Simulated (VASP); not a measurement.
# ZnWO4 (P2/c) in VASP: single point with LDA

Aim: the single point of ZnWO4 with LDA.

Everything below comes from runs of VASP 6.6.1. Logs are shortened: lines on timing, memory, paths and dates and some standing lists are left out, and cuts for length are marked.

### Step 1. The cell of the first run

It takes space group P2/c (No. 13, monoclinic). Conventional cell: a = 4.699 Å, b = 5.729 Å, c = 4.937 Å, α = 90.00°, β = 90.62°, γ = 90.00°. Zn (site symmetry 2) has 6 O at 2.03 to 2.23 Å within 2.7 Å. Within 2.4 Å of W (site symmetry 2) lie 6 O at 1.80 to 2.14 Å. Within 2.5 Å of O (site symmetry 1) lie 2 W at 1.92 to 2.14 Å and 1 Zn at 2.03 Å and 1 O at 2.46 Å. Within 2.4 Å of O (site symmetry 1) lie 1 W at 1.80 Å and 2 Zn at 2.09 to 2.23 Å.

### Step 2. Single point, LDA

INCAR

```
SYSTEM = ZnWO4
  ALGO = Normal
  EDIFF = 1E-6
  ENCUT = 520
  GGA = CA
  ISIF = 2
  ISMEAR = 0
  LASPH = .True.
  LCHARG = .False.
  LREAL = .False.
  LWAVE = .False.
  NBANDS = 62
  NELM = 100
  PREC = Accurate
  SIGMA = 0.01
```

KPOINTS

```
k-points
0
Gamma
  6 4 6
  0 0 0
```

POSCAR

```
ZnWO4
1.0
    4.6986000000      0.0000000000      0.0000000000
    0.0000000000      5.7293000000      0.0000000000
   -0.0529884100      0.0000000000      4.9364156100
Zn W O
2 2 8
Direct
    0.5000000000      0.6840000000      0.2500000000
    0.5000000000      0.3160000000      0.7500000000
    0.0000000000      0.1825800000      0.2500000000
    0.0000000000      0.8174200000      0.7500000000
    0.2169000000      0.1051000000      0.9363000000
    0.7831000000      0.1051000000      0.5637000000
    0.7831000000      0.8949000000      0.0637000000
    0.2169000000      0.8949000000      0.4363000000
    0.2565000000      0.3777000000      0.3996000000
    0.7435000000      0.3777000000      0.1004000000
    0.7435000000      0.6223000000      0.6004000000
    0.2565000000      0.6223000000      0.8996000000
```

Potentials or basis: VASP PAW LDA potentials, release 64 (Zn, W_sv, O).

The run is started by

```sh
$ cat potpaw_LDA.64/Zn/POTCAR potpaw_LDA.64/W_sv/POTCAR potpaw_LDA.64/O/POTCAR > POTCAR
$ mpirun -np 1 vasp_std > vasp.out
```

OUTCAR:

```text
SYSTEM = ZnWO4
   EDIFF = 1E-6
   ENCUT = 520
   GGA = CA
   ISIF = 2
   ISMEAR = 0
   LASPH = .True.
   LREAL = .False.
   NELM = 100
   PREC = Accurate

 ion  position               nearest neighbor table
   1  0.500  0.684  0.250-   7 2.03   8 2.03  11 2.09  12 2.09   9 2.23  10 2.23
   2  0.500  0.316  0.750-   5 2.03   6 2.03   9 2.09  10 2.09  11 2.23  12 2.23
   3  0.000  0.183  0.250-   9 1.80  10 1.80   5 1.92   6 1.92   7 2.14   8 2.14   4 3.24   4 3.24

   4  0.000  0.817  0.750-  11 1.80  12 1.80   7 1.92   8 1.92   5 2.14   6 2.14   3 3.24   3 3.24

   5  0.217  0.105  0.936-   3 1.92   2 2.03   4 2.14
   6  0.783  0.105  0.564-   3 1.92   2 2.03   4 2.14
   7  0.783  0.895  0.064-   4 1.92   1 2.03   3 2.14
   8  0.217  0.895  0.436-   4 1.92   1 2.03   3 2.14
   9  0.257  0.378  0.400-   3 1.80   2 2.09   1 2.23
  10  0.743  0.378  0.100-   3 1.80   2 2.09   1 2.23
  11  0.743  0.622  0.600-   4 1.80   1 2.09   2 2.23
  12  0.257  0.622  0.900-   4 1.80   1 2.09   2 2.23

  LATTYP: Found a simple monoclinic cell.
 ALAT       =     4.6986000000
 B/A-ratio  =     1.2193632146
 C/A-ratio  =     1.0506746681
 COS(beta)  =    -0.0107335690

  Lattice vectors:

 A1 = (   4.6986000000,   0.0000000000,   0.0000000000)
 A2 = (   0.0000000000,   5.7293000000,   0.0000000000)
 A3 = (  -0.0529884100,   0.0000000000,   4.9364156100)

Analysis of symmetry for initial positions (statically):
=====================================================================
 Subroutine PRICEL returns:
 Original cell was already a primitive cell.

 Routine SETGRP: Setting up the symmetry group for a
 simple monoclinic supercell.

 Subroutine GETGRP returns: Found  4 space group operations
 (whereof  2 operations were pure point group operations)
 out of a pool of  4 trial point group operations.

The static configuration has the point symmetry S_2 .
 The point group associated with its full space group is C_2h.

Analysis of symmetry for dynamics (positions and initial velocities):
=====================================================================
 Subroutine PRICEL returns:
 Original cell was already a primitive cell.

 Routine SETGRP: Setting up the symmetry group for a
 simple monoclinic supercell.

 Subroutine GETGRP returns: Found  4 space group operations
 (whereof  2 operations were pure point group operations)
 out of a pool of  4 trial point group operations.

The dynamic configuration has the point symmetry S_2 .
[... 126 lines left out ...]
   ISIF   =      2    stress and relaxation
   ISYM   =      2    0-nonsym 1-usesym 2-fastsym
   POTIM  = 0.5000    time-step for ionic-motion
   TEBEG  =    0.0;   TEEND  =   0.0 temperature during run
   PSTRESS=    0.0 pullay stress
   NELECT =     100.0000    total number of electrons
   NUPDOWN=      -1.0000    fix difference up-down
   EMIN   =  10.00;   EMAX   =-10.00  energy-range for DOS
   EFERMI =   0.00;   METHOD = LEGACY
   ISMEAR =     0;   SIGMA  =   0.01  broadening in eV -4-tet -1-fermi 0-gaus
   EFERMI_NEDOS =   21; number of points for ismear=-14 and -15
   IALGO  =     38    algorithm
   IMIX   =      4    mixing-type and parameters
     AMIX     =   0.40;   BMIX     =  1.00
     AMIX_MAG =   1.60;   BMIX_MAG =  1.00
  volume/ion in A,a.u.               =      11.07        74.73
  Fermi-wavevector in a.u.,A,eV,Ry     =   1.489067  2.813929 30.168478  2.217321
  Thomas-Fermi vector in A             =   2.602022
   LORBIT       =      0    0 simple, 1 ext, 2 COOP (PROOUT), +10 PAW based schemes
   GGA     = CA    functional components
   LHFCALC =     F    Hartree Fock is set to
   AEXX    =    0.0000 exact exchange contribution
   IVDW    =     0    specifies the selected vdW correction
   LEPSILON=     F    determine dielectric tensor
   LRPA    =     F    only Hartree local field effects (RPA)
 non-spin polarized calculation
 Gauss-broadening in eV      SIGMA  =   0.01
  energy-cutoff  :      520.00
  volume of cell :      132.89
 maximum number of plane-waves:      3608
   NGX = 17   NGY = 21   NGZ = 19

 number of electron     100.0000000 magnetization

 number of electron      99.9999986 magnetization

 Free energy of the ion-electron system (eV)
  ---------------------------------------------------
  ext. energy  EPLUGINS =         0.00000000
  ---------------------------------------------------
  free energy    TOTEN  =      -101.16373235 eV

  energy without entropy =     -101.16373235  energy(sigma->0) =     -101.16373235

 E-fermi :   2.5778     XC(G=0): -11.9110

 val. band max:        2.4661859179   @ k =   0.0000   0.5000   0.0000
 cond. band min:       5.3082606014   @ k =   0.0000   0.5000   0.0000
 fundamental gap:      2.8420746835
 Fermi energy:         2.5778170996

 k-point     1 :       0.0000    0.0000    0.0000
  band No.  band energies     occupation
      1     -71.2744      2.00000
      2     -71.2667      2.00000
      3     -35.9138      2.00000
      4     -35.8808      2.00000
      5     -35.8532      2.00000
      6     -35.7848      2.00000
[... 1549 lines left out ...]
     61      11.1722      0.00000
     62      11.7083      0.00000

 [... further k-points ...]
[... 5 lines left out ...]
  --------------------------------------------------------------------------------------
  -------------------------------------------------------------------------------------
  Total       -5.2066871     -5.0769488     -5.4117975      0.0000000      0.0000000      0.2164974
  in kB      -62.7755188    -61.2113006    -65.2484755      0.0000000      0.0000000      2.6102466
  external PRESSURE =     -63.0784316 kB  Pullay stress =       0.0000000 kB

 VOLUME and BASIS-vectors are now :
 -----------------------------------------------------------------------------
  energy-cutoff  :      520.00
  volume of cell :      132.89
      direct lattice vectors                 reciprocal lattice vectors
     4.698600000  0.000000000  0.000000000     0.212829353  0.000000000  0.002284550
     0.000000000  5.729300000  0.000000000     0.000000000  0.174541392  0.000000000
    -0.052988410  0.000000000  4.936415610     0.000000000  0.000000000  0.202576136

 POSITION                                       TOTAL-FORCE (eV/Angst)
 -----------------------------------------------------------------------------------
      2.33605      3.91884      1.23410        -0.000000     -0.157540      0.000000
      2.30956      1.81046      3.70231        -0.000000      0.157540     -0.000000
     -0.01325      1.04606      1.23410        -0.000000     -0.292029      0.000000
     -0.03974      4.68324      3.70231        -0.000000      0.292029      0.000000
      0.96951      0.60215      4.62197        -0.083705      0.012518     -0.093825
      3.64960      0.60215      2.78266         0.083705      0.012518      0.093825
      3.67610      5.12715      0.31445         0.083705     -0.012518      0.093825
      0.99601      5.12715      2.15376        -0.083705     -0.012518     -0.093825
      1.18402      2.16396      1.97259         0.205929      0.035883      0.190786
      3.48809      2.16396      0.49562        -0.205929      0.035883     -0.190786
      3.46159      3.56534      2.96382        -0.205929     -0.035883     -0.190786
      1.15752      3.56534      4.44080         0.205929     -0.035883      0.190786
 -----------------------------------------------------------------------------------
    total drift:                                0.000000      0.000000      0.000000

  FREE ENERGIE OF THE ION-ELECTRON SYSTEM (eV)
  ---------------------------------------------------
  free  energy   TOTEN  =      -101.1637323463 eV

  energy  without entropy=     -101.1637323463  energy(sigma->0) =     -101.16373235
```

OSZICAR:

```text
N       E                     dE             d eps       ncg     rms          rms(c)
DAV:   1     0.132376667909E+04    0.13238E+04   -0.51862E+04  7704   0.200E+03
DAV:   2     0.631104027760E+02   -0.12607E+04   -0.12011E+04  7960   0.577E+02
DAV:   3    -0.112450711540E+03   -0.17556E+03   -0.17143E+03  7982   0.207E+02
DAV:   4    -0.120808797485E+03   -0.83581E+01   -0.82710E+01  8648   0.480E+01
DAV:   5    -0.120954959017E+03   -0.14616E+00   -0.14580E+00  8930   0.672E+00    0.686E+01
DAV:   6    -0.102365489667E+03    0.18589E+02   -0.84678E+01 10332   0.764E+01    0.169E+01
DAV:   7    -0.101752710404E+03    0.61278E+00   -0.16861E+01  8640   0.239E+01    0.184E+01
DAV:   8    -0.101183998058E+03    0.56871E+00   -0.16562E+00  9480   0.144E+01    0.470E+00
DAV:   9    -0.101166690744E+03    0.17307E-01   -0.34018E-01 10452   0.884E+00    0.120E+00
DAV:  10    -0.101163780478E+03    0.29103E-02   -0.45820E-02  8618   0.145E+00    0.654E-01
DAV:  11    -0.101163927792E+03   -0.14731E-03   -0.11701E-02  9410   0.591E-01    0.251E-01
DAV:  12    -0.101163758010E+03    0.16978E-03   -0.15176E-03 10180   0.280E-01    0.102E-01
DAV:  13    -0.101163736747E+03    0.21263E-04   -0.44384E-04  9714   0.161E-01    0.516E-02
DAV:  14    -0.101163734255E+03    0.24924E-05   -0.60990E-05  8212   0.490E-02    0.145E-02
DAV:  15    -0.101163732742E+03    0.15130E-05   -0.23642E-05  7690   0.253E-02    0.641E-03
DAV:  16    -0.101163732346E+03    0.39539E-06   -0.42836E-06  7410   0.113E-02
   1 F= -.10116373E+03 E0= -.10116373E+03  d E =-.297417E-58
```

stdout:

```text
POSCAR found type information on POSCAR ZnW O
 POSCAR found :  3 types and      12 ions
 scaLAPACK will be used
 LDA part: xc-table for (Slater(with rela. corr.)+CA(PZ))
 , standard interpolation
 POSCAR, INCAR and KPOINTS ok, starting setup
 FFT: planning ... GRIDC
 FFT: planning ... GRID_SOFT
 FFT: planning ... GRID
 WAVECAR not read
 entering main loop
```

Run time: 21 min. Hardware: 1 thread of AMD EPYC 7R43 (Zen 3), shared host; peak memory 0.43 GiB.

Results:

| Item | Value |
| --- | --- |
| Free energy | -101.1637 eV |
| Pressure | -6.3 GPa |
| Largest force | 0.292 eV/Å |
| Band gap on the k mesh | 2.84 eV |

Forces on the atoms (eV/Å):
```
Zn   0.000 -0.158  0.000
Zn   0.000  0.158  0.000
W    0.000 -0.292  0.000
W    0.000  0.292  0.000
O   -0.084  0.013 -0.094
O    0.084  0.013  0.094
O    0.084 -0.013  0.094
O   -0.084 -0.013 -0.094
O    0.206  0.036  0.191
O   -0.206  0.036 -0.191
O   -0.206 -0.036 -0.191
O    0.206 -0.036  0.191
```

Caveat: the cell stands under tension; spin-orbit coupling is left out, which moves the levels of the heavy elements. Expect the measured gap to be larger: semilocal functionals such as LDA lack the derivative discontinuity.
